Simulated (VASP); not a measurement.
# RuWO4 in VASP: a series of runs

The runs below take RuWO4 through single point, relaxation of cell and atoms, with PBE.

All numbers are computed with VASP 6.6.1; they aren't measurements. Logs are shortened: lines on timing, memory, paths and dates and some standing lists are left out, and cuts for length are marked.

### Step 1. The cell of the first run

The structure is monoclinic, space group Cm (No. 8). Conventional cell: a = 8.891 Å, b = 6.847 Å, c = 7.365 Å, α = 90.00°, β = 116.41°, γ = 90.00°. O (site symmetry m) has 1 W at 1.91 Å and 2 Ru at 1.98 to 2.06 Å within 2.5 Å. O (site symmetry m) has 1 W at 1.91 Å and 2 Ru at 2.06 to 2.10 Å within 2.5 Å. Within 2.9 Å of O (site symmetry m) lie 2 W at 1.96 to 2.00 Å and 1 Ru at 2.08 Å and 10 O at 2.70 to 2.89 Å. Within 2.6 Å of O (site symmetry m) lie 2 W at 1.95 to 1.96 Å and 1 Ru at 2.05 Å. O (site symmetry m) has 3 Ru at 1.97 to 1.98 Å within 2.6 Å. Within 3.1 Å of O (site symmetry m) lie 2 W at 2.04 to 2.06 Å and 1 Ru at 2.09 Å and 11 O at 2.72 to 3.07 Å. O (site symmetry 1) has 2 W at 1.97 to 2.06 Å and 1 Ru at 2.13 Å and 1 O at 2.59 Å within 2.6 Å. O (site symmetry 1) has 1 W at 1.89 Å and 2 Ru at 1.97 to 2.08 Å within 2.5 Å.

### Step 2. Single point, PBE

File INCAR:

```
PREC = Accurate ; ENCUT = 520
EDIFF = 1E-6 ; ISMEAR = 0
SIGMA = 0.1 ; LREAL = Auto
LASPH = T ; NELM = 60
ALGO = Normal ; ISIF = 2
LWAVE = F ; LCHARG = T
GGA = PE ; LELF = T
LVHAR = T ; NBANDS = 93
ISYM = 0
```

File KPOINTS:

```
Automatic mesh
0
Gamma
  4 4 3
```

File POSCAR:

```
RuWO4
1.0
    0.0288367177     -4.8125722798      2.8846241087
   -4.8125861499      0.0288355989      2.8846238053
   -4.7891184826     -4.7891025448     -2.8934349955
O Ru W
12 3 3
Direct
    0.2330185834      0.2311002791      0.4886019417
    0.5608714507      0.5589562898      0.1507404331
    0.9135413958      0.9116268190      0.7836333345
    0.0844392140      0.0825273968      0.1903372681
    0.4275106826      0.4256034196      0.8791265117
    0.7771181626      0.7752063192      0.5167956101
    0.6398263681      0.0165632973      0.1606396506
    0.9452209174      0.3676990173      0.8425217703
    0.3008463756      0.7221085078      0.4955915761
    0.0184762633      0.6379152211      0.1606396906
    0.3696107591      0.9433110232      0.8425252203
    0.7240221517      0.2989336269      0.4955946338
    0.3335936807      0.3316812511      0.6805011888
    0.3193561544      0.3174454727      0.1784960430
    0.6645247764      0.6626136441      0.8334141584
    0.6592389113      0.6573251000      0.3344901058
    0.0132038707      0.0112937489      0.9737690964
    0.0211668301      0.0192524859      0.4798698148
```

Potentials or basis: VASP PAW PBE potentials, release 64 (O, Ru_pv, W_sv).

On the command line:

```sh
$ cat potpaw_PBE.64/O/POTCAR potpaw_PBE.64/Ru_pv/POTCAR potpaw_PBE.64/W_sv/POTCAR > POTCAR
$ mpirun -np 1 vasp_std > vasp.out
```

OUTCAR:

```text
PREC = Accurate
   ENCUT = 520
   EDIFF = 1E-6
   ISMEAR = 0
   LREAL = Auto
   LASPH = T
   NELM = 60
   ISIF = 2
   GGA = PE
   ISYM = 0

 ion  position               nearest neighbor table
   1  0.233  0.231  0.489-  18 1.91  13 1.98  14 2.06
   2  0.561  0.559  0.151-  16 1.91  14 2.06  15 2.10
   3  0.914  0.912  0.784-  17 1.96  18 2.00  15 2.08
   4  0.084  0.083  0.190-  18 1.95  17 1.96  14 2.05
   5  0.428  0.426  0.879-  14 1.97  15 1.98  13 1.98
   6  0.777  0.775  0.517-  16 2.04  18 2.06  15 2.09
   7  0.640  0.017  0.161-  16 1.97  17 2.06  14 2.13
   8  0.945  0.368  0.843-  17 1.89  15 1.97  13 2.08
   9  0.301  0.722  0.496-  16 1.96  18 1.98  13 2.13
  10  0.018  0.638  0.161-  16 1.97  17 2.06  14 2.13
  11  0.370  0.943  0.843-  17 1.89  15 1.97  13 2.08
  12  0.724  0.299  0.496-  16 1.96  18 1.98  13 2.13
  13  0.334  0.332  0.681-   1 1.98   5 1.98  11 2.08   8 2.08  12 2.13   9 2.13  17 2.70  16 2.88

  14  0.319  0.317  0.178-   5 1.97   4 2.05   1 2.06   2 2.06  10 2.13   7 2.13  18 2.59  15 2.99

  15  0.665  0.663  0.833-   8 1.97  11 1.97   5 1.98   3 2.08   6 2.09   2 2.10  14 2.99  18 3.08

  16  0.659  0.657  0.334-   2 1.91   9 1.96  12 1.96  10 1.97   7 1.97   6 2.04  13 2.88  17 3.09

  17  0.013  0.011  0.974-   8 1.89  11 1.89   4 1.96   3 1.96   7 2.06  10 2.06  13 2.70  16 3.09

  18  0.021  0.019  0.480-   1 1.91   4 1.95   9 1.98  12 1.98   3 2.00   6 2.06  14 2.59  15 3.08

IMPORTANT INFORMATION: All symmetrisations will be switched off!
NOSYMM: (Re-)initialisation of all symmetry stuff for point group C_1.

----------------------------------------------------------------------------------------

                                     Primitive cell

  volume of cell :     200.7784

  direct lattice vectors                    reciprocal lattice vectors
     0.028836718 -4.812572280  2.884624109     0.068390447 -0.138160822  0.115480870
    -4.812586150  0.028835599  2.884623805    -0.138160400  0.068390667  0.115480946
    -4.789118483 -4.789102545 -2.893434995    -0.069557480 -0.069557703 -0.115351481

  length of vectors
     5.610948204  5.610959939  7.364993218     0.192617490  0.192617311  0.151599741

  position of ions in fractional coordinates (direct lattice)
     0.233018583  0.231100279  0.488601942
     0.560871451  0.558956290  0.150740433
     0.913541396  0.911626819  0.783633335
     0.084439214  0.082527397  0.190337268
     0.427510683  0.425603420  0.879126512
     0.777118163  0.775206319  0.516795610
[... 10 lines left out ...]
     0.013203871  0.011293749  0.973769096
     0.021166830  0.019252486  0.479869815

  ion indices of the primitive-cell ions
   primitive index   ion index
                 1           1
                 2           2
                 3           3
                 4           4
                 5           5
                 6           6
[... 10 lines left out ...]
                17          17
                18          18

----------------------------------------------------------------------------------------

 KPOINTS: Automatic mesh

Automatic generation of k-mesh.
 Grid dimensions read from file:
 generate k-points for:    4    4    3

 Generating k-lattice:

  Cartesian coordinates                     Fractional coordinates (reciprocal lattice)
     0.017097612 -0.034540205  0.028870218     0.250000000 -0.000000000 -0.000000000
    -0.034540100  0.017097667  0.028870236     0.000000000  0.250000000  0.000000000
    -0.023185827 -0.023185901 -0.038450494    -0.000000000 -0.000000000  0.333333333

  Length of vectors
     0.048154372  0.048154328  0.050533247

  Shift w.r.t. Gamma in fractional coordinates (k-lattice)
     0.000000000  0.000000000  0.000000000

 Subroutine IBZKPT returns following result:
 ===========================================

 Found     26 irreducible k-points:

 Following reciprocal coordinates:
            Coordinates               Weight
  0.000000  0.000000  0.000000      1.000000
  0.250000  0.000000  0.000000      2.000000
 -0.000000 -0.250000 -0.000000      2.000000
  0.500000  0.000000  0.000000      1.000000
  0.000000  0.500000  0.000000      1.000000
  0.250000  0.250000  0.000000      2.000000
[... 16 lines left out ...]
  0.500000  0.500000  0.333333      2.000000
 -0.250000  0.500000  0.333333      2.000000
 [... further k-points ...]
   k-points           NKPTS =     26   k-points in BZ     NKDIM =     26   number of bands    NBANDS=     93
   number of dos      NEDOS =    301   number of ions     NIONS =     18
   total plane-waves  NPLWV =  98784
   dimension x,y,z NGX =    42 NGY =   42 NGZ =   56
   dimension x,y,z NGXF=    84 NGYF=   84 NGZF=  112
   ions per type =              12   3   3
   NGX,Y,Z   is equivalent  to a cutoff of  12.44, 12.44, 12.64 a.u.
   NGXF,Y,Z  is equivalent  to a cutoff of  24.89, 24.89, 25.28 a.u.
 SYSTEM =  unknown system
   PREC   = accura    normal or accurate (medium, high low for compatibility)
   ISTART =      0    job   : 0-new  1-cont  2-samecut
   ICHARG =      2    charge: 1-file 2-atom 10-const
   ISPIN  =      1    spin polarized calculation?
   LNONCOLLINEAR =      F non collinear calculations
   LSORBIT =      F    spin-orbit coupling
   LASPH  =      T    aspherical Exc in radial PAW
   ENCUT  =  520.0 eV  38.22 Ry    6.18 a.u.  10.43 10.43 13.69*2*pi/ulx,y,z
   NELM   =     60;   NELMIN=  2; NELMDL= -5     # of ELM steps
   EDIFF  = 0.1E-05   stopping-criterion for ELM
   LREAL  =      T    real-space projection
   EDIFFG = 0.1E-04   stopping-criterion for IOM
   NSW    =      0    number of steps for IOM
   IBRION =     -1    ionic relax: 0-MD 1-quasi-New 2-CG
   NFREE  =      0    steps in history (QN), initial steepest desc. (CG)
   ISIF   =      2    stress and relaxation
   ISYM   =      0    0-nonsym 1-usesym 2-fastsym
   POTIM  = 0.5000    time-step for ionic-motion
   TEBEG  =    0.0;   TEEND  =   0.0 temperature during run
   PSTRESS=    0.0 pullay stress
   NELECT =     156.0000    total number of electrons
   NUPDOWN=      -1.0000    fix difference up-down
   EMIN   =  10.00;   EMAX   =-10.00  energy-range for DOS
   EFERMI =   0.00;   METHOD = LEGACY
   ISMEAR =     0;   SIGMA  =   0.10  broadening in eV -4-tet -1-fermi 0-gaus
   EFERMI_NEDOS =   21; number of points for ismear=-14 and -15
   IALGO  =     38    algorithm
   IMIX   =      4    mixing-type and parameters
     AMIX     =   0.40;   BMIX     =  1.00
     AMIX_MAG =   1.60;   BMIX_MAG =  1.00
  volume/ion in A,a.u.               =      11.15        75.27
  Fermi-wavevector in a.u.,A,eV,Ry     =   1.505026  2.844087 30.818604  2.265104
  Thomas-Fermi vector in A             =   2.615929
   LORBIT       =      0    0 simple, 1 ext, 2 COOP (PROOUT), +10 PAW based schemes
   GGA     = PE    functional components
   LHFCALC =     F    Hartree Fock is set to
   AEXX    =    0.0000 exact exchange contribution
   IVDW    =     0    specifies the selected vdW correction
   LEPSILON=     F    determine dielectric tensor
   LRPA    =     F    only Hartree local field effects (RPA)
 non-spin polarized calculation
 Gauss-broadening in eV      SIGMA  =   0.10
  energy-cutoff  :      520.00
  volume of cell :      200.78
 maximum number of plane-waves:      5420
 NGX is ok and might be reduce to    42

 number of electron     155.9999990 magnetization

 Free energy of the ion-electron system (eV)
  ---------------------------------------------------
  ext. energy  EPLUGINS =         0.00000000
  ---------------------------------------------------
  free energy    TOTEN  =      -153.91098302 eV

  energy without entropy =     -153.87482544  energy(sigma->0) =     -153.89290423

 E-fermi :   7.2282     XC(G=0): -11.7363

 val. band max:        7.2101504524   @ k =  -0.2500   0.5000   0.3333
 cond. band min:       7.2318522176   @ k =   0.2500   0.0000   0.0000
 fundamental gap:      0.0217017653
 Fermi energy:         7.2281805955

 k-point     1 :       0.0000    0.0000    0.0000
  band No.  band energies     occupation
      1     -69.1634      2.00000
      2     -69.1166      2.00000
      3     -69.0056      2.00000
      4     -36.5706      2.00000
      5     -36.5612      2.00000
      6     -36.4938      2.00000
[... 82 lines left out ...]
     89       9.3004      0.00000
     90       9.9150      0.00000

 k-point     2 :       0.2500    0.0000    0.0000
  band No.  band energies     occupation
      1     -69.1634      2.00000
      2     -69.1166      2.00000
      3     -69.0056      2.00000
      4     -36.5711      2.00000
      5     -36.5619      2.00000
      6     -36.4935      2.00000
[... 2035 lines left out ...]
     89       9.2822      0.00000
     90       9.5671      0.00000

 k-point    24 :      -0.2500    0.5000    0.3333
  band No.  band energies     occupation
      1     -69.1634      2.00000
      2     -69.1166      2.00000
      3     -69.0056      2.00000
      4     -36.5707      2.00000
      5     -36.5607      2.00000
      6     -36.4936      2.00000
[... 82 lines left out ...]
     89       9.3498      0.00000
     90       9.6284      0.00000

 [... further k-points ...]

 [bands above 90 left out]

------------------------ aborting loop because EDIFF is reached ----------------------------------------

  FORCE on cell =-STRESS in cart. coord.  units (eV):
  Direction    XX          YY          ZZ          XY          YZ          ZX
  --------------------------------------------------------------------------------------
  -------------------------------------------------------------------------------------
  Total        1.6368625      1.6340617      1.8525544      0.0283306     -0.0355840     -0.0312959
  in kB       13.0618824     13.0395323     14.7830667      0.2260734     -0.2839539     -0.2497357
  external PRESSURE =      13.6281605 kB  Pullay stress =       0.0000000 kB

 VOLUME and BASIS-vectors are now :
 -----------------------------------------------------------------------------
  energy-cutoff  :      520.00
  volume of cell :      200.78
      direct lattice vectors                 reciprocal lattice vectors
     0.028836718 -4.812572280  2.884624109     0.068390447 -0.138160822  0.115480870
    -4.812586150  0.028835599  2.884623805    -0.138160400  0.068390667  0.115480946
    -4.789118483 -4.789102545 -2.893434995    -0.069557480 -0.069557703 -0.115351481

 POSITION                                       TOTAL-FORCE (eV/Angst)
 -----------------------------------------------------------------------------------
     -3.44544     -3.45472     -0.07493        -0.102383     -0.101530      0.104791
     -3.39577     -3.40503      2.79412         0.121694      0.121022      0.003049
     -8.11385     -8.12310      2.99753         0.045801      0.048846     -0.054126
     -1.30628     -1.31553     -0.06909        -0.001571     -0.002784      0.069595
     -6.24617     -6.25538     -0.08278         0.015025      0.010602     -0.009310
     -6.18333     -6.19257      2.98256        -0.027453     -0.025887     -0.033181
[... 10 lines left out ...]
     -4.71747     -4.72670     -2.74687         0.007878      0.007766     -0.191922
     -2.39020     -2.39946     -1.27188         0.047878      0.045588     -0.154080
 -----------------------------------------------------------------------------------
    total drift:                               -0.003774      0.004965     -0.005224

  FREE ENERGIE OF THE ION-ELECTRON SYSTEM (eV)
  ---------------------------------------------------
  free  energy   TOTEN  =      -153.9109830250 eV

  energy  without entropy=     -153.8748254370  energy(sigma->0) =     -153.89290423
```

Run time: 8.7 min. Hardware: 1 thread of Intel Xeon 6975P-C (Granite Rapids), shared host; peak memory 0.48 GiB.

What came out:

```
Free energy            : -153.9110 eV
Pressure               : 1.4 GPa
Largest force          : 0.196 eV/Å
Band gap on the k mesh : zero (bands 78 and 79 overlap by 0.40 eV)
```

Forces in eV/Å, atoms in the order of the input:
```
O   -0.102 -0.102  0.105
O    0.122  0.121  0.003
O    0.046  0.049 -0.054
O   -0.002 -0.003  0.070
O    0.015  0.011 -0.009
O   -0.027 -0.026 -0.033
O   -0.092  0.104  0.058
O   -0.118  0.108  0.113
O    0.000 -0.018 -0.064
O    0.103 -0.090  0.058
O    0.108 -0.117  0.113
O   -0.020 -0.001 -0.063
Ru   0.001 -0.001  0.037
Ru  -0.007 -0.007  0.061
Ru  -0.019 -0.018  0.005
W   -0.063 -0.064 -0.051
W    0.008  0.008 -0.192
W    0.048  0.046 -0.154
```

Stress tensor (GPa, compression positive):
```
 1.31  0.02 -0.02
 0.02  1.30 -0.03
-0.02 -0.03  1.48
```

Caveat: spin-orbit coupling is left out, which moves the levels of the heavy elements.

(Continued in part 2 of 2.)

The gap in the log of VASP goes by the Fermi energy; the results here count the filled bands.